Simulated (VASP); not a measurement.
# AlNi in VASP: further runs, part 2 of 2

VASP 6.6.1. The steps go on from the part before.

## 5. Single point, PBEsol

INCAR

```
SYSTEM = AlNi
PREC = Accurate
ENCUT = 520
EDIFF = 1E-6
ISMEAR = 0
SIGMA = 0.1
LREAL = .FALSE.
LASPH = .TRUE.
NELM = 100
ALGO = Normal
ISIF = 2
LWAVE = .FALSE.
LCHARG = .FALSE.
LDIPOL = .TRUE.
IDIPOL = 3
DIPOL = 0.5 0.5 0.500
GGA = PS
NBANDS = 58
EFIELD = -0.1
```

KPOINTS

```
regular mesh
0
G
  9 9 1
  0 0 0
```

POSCAR

```
AlNi
1.0
    4.0477133414      0.0000000000      0.0000000000
   -2.0238566707      3.5054225809      0.0000000000
    0.0000000000      0.0000000000     25.7410683374
Ni Al
7 7
Direct
    0.3333333333      0.6666666667      0.2913631984
    0.0000000000      0.0000000000      0.3555591373
    0.6666666667      0.3333333333      0.4197550763
    0.3333333333      0.6666666667      0.4839510153
    0.0000000000      0.0000000000      0.5481469542
    0.6666666667      0.3333333333      0.6123428932
    0.3333333333      0.6666666667      0.6765388322
    0.6666666667      0.3333333333      0.3234611678
    0.3333333333      0.6666666667      0.3876571068
    0.0000000000      0.0000000000      0.4518530458
    0.6666666667      0.3333333333      0.5160489847
    0.3333333333      0.6666666667      0.5802449237
    0.0000000000      0.0000000000      0.6444408627
    0.6666666667      0.3333333333      0.7086368016
```

Potentials or basis: VASP PAW PBE potentials, release 64 (Ni, Al).

Command:

```
cat potpaw_PBE.64/Ni/POTCAR potpaw_PBE.64/Al/POTCAR > POTCAR
mpirun -np 1 vasp_std > vasp.out
```

OUTCAR:

```text
SYSTEM = AlNi
   PREC = Accurate
   ENCUT = 520
   EDIFF = 1E-6
   ISMEAR = 0
   LREAL = .FALSE.
   LASPH = .TRUE.
   NELM = 100
   ISIF = 2
   GGA = PS

 ion  position               nearest neighbor table
   1  0.333  0.667  0.291-   9 2.48   8 2.48   8 2.48   8 2.48   2 2.86   2 2.86   2 2.86
   2  0.000  0.000  0.356-   8 2.48   9 2.48   8 2.48   9 2.48   8 2.48   9 2.48  10 2.48   1 2.86
                             1 2.86   1 2.86   3 2.86   3 2.86   3 2.86
   3  0.667  0.333  0.420-  11 2.48   9 2.48  10 2.48   9 2.48  10 2.48  10 2.48   9 2.48   8 2.48
                             4 2.86   2 2.86   4 2.86   2 2.86   2 2.86   4 2.86
   4  0.333  0.667  0.484-  12 2.48  11 2.48  11 2.48  11 2.48  10 2.48  10 2.48  10 2.48   9 2.48
                             5 2.86   5 2.86   5 2.86   3 2.86   3 2.86   3 2.86
   5  0.000  0.000  0.548-  10 2.48  11 2.48  12 2.48  11 2.48  12 2.48  11 2.48  12 2.48  13 2.48
                             4 2.86   4 2.86   4 2.86   6 2.86   6 2.86   6 2.86
   6  0.667  0.333  0.612-  14 2.48  12 2.48  13 2.48  12 2.48  13 2.48  13 2.48  12 2.48  11 2.48
                             7 2.86   5 2.86   7 2.86   5 2.86   5 2.86   7 2.86
   7  0.333  0.667  0.677-  14 2.48  14 2.48  14 2.48  13 2.48  13 2.48  13 2.48  12 2.48   6 2.86
                             6 2.86   6 2.86
   8  0.667  0.333  0.323-   1 2.48   1 2.48   1 2.48   2 2.48   2 2.48   2 2.48   3 2.48   9 2.86
                             9 2.86   9 2.86
   9  0.333  0.667  0.388-   1 2.48   3 2.48   2 2.48   3 2.48   2 2.48   2 2.48   3 2.48   4 2.48
                            10 2.86   8 2.86   8 2.86  10 2.86  10 2.86   8 2.86
  10  0.000  0.000  0.452-   5 2.48   4 2.48   3 2.48   3 2.48   4 2.48   3 2.48   4 2.48   2 2.48
                            11 2.86  11 2.86  11 2.86   9 2.86   9 2.86   9 2.86
  11  0.667  0.333  0.516-   3 2.48   4 2.48   4 2.48   4 2.48   5 2.48   5 2.48   5 2.48   6 2.48
                            10 2.86  10 2.86  10 2.86  12 2.86  12 2.86  12 2.86
  12  0.333  0.667  0.580-   4 2.48   6 2.48   5 2.48   6 2.48   5 2.48   5 2.48   6 2.48   7 2.48
                            13 2.86  11 2.86  11 2.86  13 2.86  13 2.86  11 2.86
  13  0.000  0.000  0.644-   6 2.48   7 2.48   6 2.48   7 2.48   6 2.48   7 2.48   5 2.48  14 2.86
                            14 2.86  14 2.86  12 2.86  12 2.86  12 2.86
  14  0.667  0.333  0.709-   6 2.48   7 2.48   7 2.48   7 2.48  13 2.86  13 2.86  13 2.86

  LATTYP: Found a hexagonal cell.
 ALAT       =     4.0477133414
 C/A-ratio  =     6.3594099103

  Lattice vectors:

 A1 = (   4.0477133414,   0.0000000000,   0.0000000000)
 A2 = (  -2.0238566707,   3.5054225809,   0.0000000000)
 A3 = (   0.0000000000,   0.0000000000,  25.7410683374)

Analysis of symmetry for initial positions (statically):
=====================================================================
 Subroutine PRICEL returns:
 Original cell was already a primitive cell.

 Routine SETGRP: Setting up the symmetry group for a
 hexagonal supercell.

 Subroutine GETGRP returns: Found  6 space group operations
 (whereof  6 operations were pure point group operations)
 out of a pool of 24 trial point group operations.

The static configuration has the point symmetry C_3v.

Analysis of symmetry for dynamics (positions and initial velocities):
=====================================================================
 An external electric field (EFIELD) may reduce the allowed symmetry operations
 Subroutine PRICEL returns:
 Original cell was already a primitive cell.

 Routine SETGRP: Setting up the symmetry group for a
 hexagonal supercell.

 Subroutine GETGRP returns: Found  6 space group operations
 (whereof  6 operations were pure point group operations)
 out of a pool of 24 trial point group operations.

[... 114 lines left out ...]
   NSW    =      0    number of steps for IOM
   IBRION =     -1    ionic relax: 0-MD 1-quasi-New 2-CG
   NFREE  =      0    steps in history (QN), initial steepest desc. (CG)
   ISIF   =      2    stress and relaxation
   ISYM   =      2    0-nonsym 1-usesym 2-fastsym
   POTIM  = 0.5000    time-step for ionic-motion
   TEBEG  =    0.0;   TEEND  =   0.0 temperature during run
   PSTRESS=    0.0 pullay stress
   NELECT =      91.0000    total number of electrons
   NUPDOWN=      -1.0000    fix difference up-down
   EMIN   =  10.00;   EMAX   =-10.00  energy-range for DOS
   EFERMI =   0.00;   METHOD = LEGACY
   ISMEAR =     0;   SIGMA  =   0.10  broadening in eV -4-tet -1-fermi 0-gaus
   EFERMI_NEDOS =   21; number of points for ismear=-14 and -15
   IALGO  =     38    algorithm
   IMIX   =      4    mixing-type and parameters
     AMIX     =   0.40;   BMIX     =  1.00
     AMIX_MAG =   1.60;   BMIX_MAG =  1.00
  volume/ion in A,a.u.               =      26.09       176.05
  Fermi-wavevector in a.u.,A,eV,Ry     =   1.030140  1.946683 14.438355  1.061189
  Thomas-Fermi vector in A             =   2.164223
   LORBIT       =      0    0 simple, 1 ext, 2 COOP (PROOUT), +10 PAW based schemes
   GGA     = PS    functional components
   LHFCALC =     F    Hartree Fock is set to
   AEXX    =    0.0000 exact exchange contribution
   IVDW    =     0    specifies the selected vdW correction
   LEPSILON=     F    determine dielectric tensor
   LRPA    =     F    only Hartree local field effects (RPA)
 non-spin polarized calculation
 Gauss-broadening in eV      SIGMA  =   0.10
  energy-cutoff  :      520.00
  volume of cell :      365.24
 maximum number of plane-waves:      9905
 NGX is ok and might be reduce to    30

 dipolmoment           0.000000      0.000000      0.025636 electrons x Angstroem

 number of electron      90.9999926 magnetization

 dipolmoment           0.000000      0.000000     -0.098300 electrons x Angstroem

 Free energy of the ion-electron system (eV)
  ---------------------------------------------------
  ext. energy  EPLUGINS =         0.00000000
  ---------------------------------------------------
  free energy    TOTEN  =       -76.79564466 eV

  energy without entropy =      -76.76467353  energy(sigma->0) =      -76.78015910

 E-fermi :   2.2297     XC(G=0):  -6.4099

 val. band max:        2.2048674752   @ k =   0.1111   0.0000   0.0000
 cond. band min:       2.2433690203   @ k =   0.4444   0.0000   0.0000
 fundamental gap:      0.0385015450
 Fermi energy:         2.2297145936

 k-point     1 :       0.0000    0.0000    0.0000
  band No.  band energies     occupation
      1      -8.7732      2.00000
      2      -7.9700      2.00000
      3      -6.7380      2.00000
      4      -5.2380      2.00000
      5      -3.6838      2.00000
      6      -2.4491      2.00000
[... 709 lines left out ...]
     56       6.7872      0.00000
     57       7.5775      0.00000
 [bands above 57 left out]

------------------------ aborting loop because EDIFF is reached ----------------------------------------

 vacuum level on the upper side and lower side of the slab       (xc-potential included)         0.418        -0.879

  FORCE on cell =-STRESS in cart. coord.  units (eV):
  Direction    XX          YY          ZZ          XY          YZ          ZX
  --------------------------------------------------------------------------------------
  -------------------------------------------------------------------------------------
  Total       -5.0812225     -5.0812225     -3.6168626      0.0000000      0.0000000      0.0000000
  in kB      -22.2895911    -22.2895911    -15.8659431      0.0000000      0.0000000      0.0000000
  external PRESSURE =     -20.1483751 kB  Pullay stress =       0.0000000 kB

 VOLUME and BASIS-vectors are now :
 -----------------------------------------------------------------------------
  energy-cutoff  :      520.00
  volume of cell :      365.24
      direct lattice vectors                 reciprocal lattice vectors
     4.047713341  0.000000000  0.000000000     0.247053068  0.142636155  0.000000000
    -2.023856671  3.505422581  0.000000000     0.000000000  0.285272311  0.000000000
     0.000000000  0.000000000 25.741068337     0.000000000  0.000000000  0.038848426

 POSITION                                       TOTAL-FORCE (eV/Angst)
 -----------------------------------------------------------------------------------
     -0.00000      2.33695      7.50000         0.000000      0.000000      1.516709
      0.00000      0.00000      9.15247        -0.000000     -0.000000     -0.369496
      2.02386      1.16847     10.80494        -0.000000     -0.000000     -0.077492
     -0.00000      2.33695     12.45742         0.000000     -0.000000     -0.054782
      0.00000      0.00000     14.10989         0.000000     -0.000000      0.036496
      2.02386      1.16847     15.76236        -0.000000     -0.000000      0.029476
     -0.00000      2.33695     17.41483        -0.000000     -0.000000     -0.414303
      2.02386      1.16847      8.32624         0.000000     -0.000000     -0.602415
     -0.00000      2.33695      9.97871         0.000000     -0.000000     -0.377160
      0.00000      0.00000     11.63118        -0.000000      0.000000     -0.049484
      2.02386      1.16847     13.28365        -0.000000     -0.000000      0.002070
     -0.00000      2.33695     14.93612         0.000000     -0.000000      0.072942
      0.00000      0.00000     16.58860        -0.000000     -0.000000      0.513713
      2.02386      1.16847     18.24107         0.000000      0.000000     -0.226273
 -----------------------------------------------------------------------------------
    total drift:                               -0.000000     -0.000000      0.000337

  FREE ENERGIE OF THE ION-ELECTRON SYSTEM (eV)
  ---------------------------------------------------
  free  energy   TOTEN  =       -76.7956446646 eV

  energy  without entropy=      -76.7646735315  energy(sigma->0) =      -76.78015910

 vacuum level on the upper side and lower side of the slab         6.972         5.700
```

It took 6.8 min on 1 thread of AMD EPYC 9R45 (Zen 5), shared host; peak memory 0.47 GiB.

What came out:

```yaml
Free_energy: -76.7956 eV
Largest_force: 1.517 eV/Å
Band_gap_on_the_k_mesh: zero (an odd number of electrons rules out a gap without spin polarisation)
```

Forces on the atoms (eV/Å):
```
Ni   0.000  0.000  1.517
Ni   0.000  0.000 -0.369
Ni   0.000  0.000 -0.077
Ni   0.000  0.000 -0.055
Ni   0.000  0.000  0.036
Ni   0.000  0.000  0.029
Ni   0.000  0.000 -0.414
Al   0.000  0.000 -0.602
Al   0.000  0.000 -0.377
Al   0.000  0.000 -0.049
Al   0.000  0.000  0.002
Al   0.000  0.000  0.073
Al   0.000  0.000  0.514
Al   0.000  0.000 -0.226
```

Caveat: the PAW data sets were made with another functional, which shifts forces and pressure a little. Spin polarisation is off, so any magnetic state and its effect on volume and gap are missing.

## 6. Overview

```tsv
cell	electric field (eV/Å)	gap on the mesh (eV)	largest force (eV/Å)
a = 4.048, b = 4.048, c = 22.436 Å, angles 90.0, 90.0, 120.0°, 10 atoms, atomic positions A	-	none	1.51
a = 4.048, b = 4.048, c = 25.741 Å, angles 90.0, 90.0, 120.0°, 14 atoms, atomic positions B	-	none	1.51
a = 4.048, b = 4.048, c = 25.741 Å, angles 90.0, 90.0, 120.0°, 14 atoms, atomic positions C	-	none	0.04
a = 4.048, b = 4.048, c = 25.741 Å, angles 90.0, 90.0, 120.0°, 14 atoms, atomic positions B	-0.1 eV/Å	none	1.52
```

Alike in all rows: task single point; level PBEsol; potentials or basis VASP PAW PBE potentials, release 64 (Ni, Al); no spin polarisation; k mesh 9 × 9 × 1; cutoff (eV) 520; smearing gaussian 0.1 eV.

Caveats: the PAW data sets were made with another functional, which shifts forces and pressure a little.

Absolute energies hang on the potentials; compare differences alone.

The gap in the log of VASP goes by the Fermi energy; the results here count the filled bands.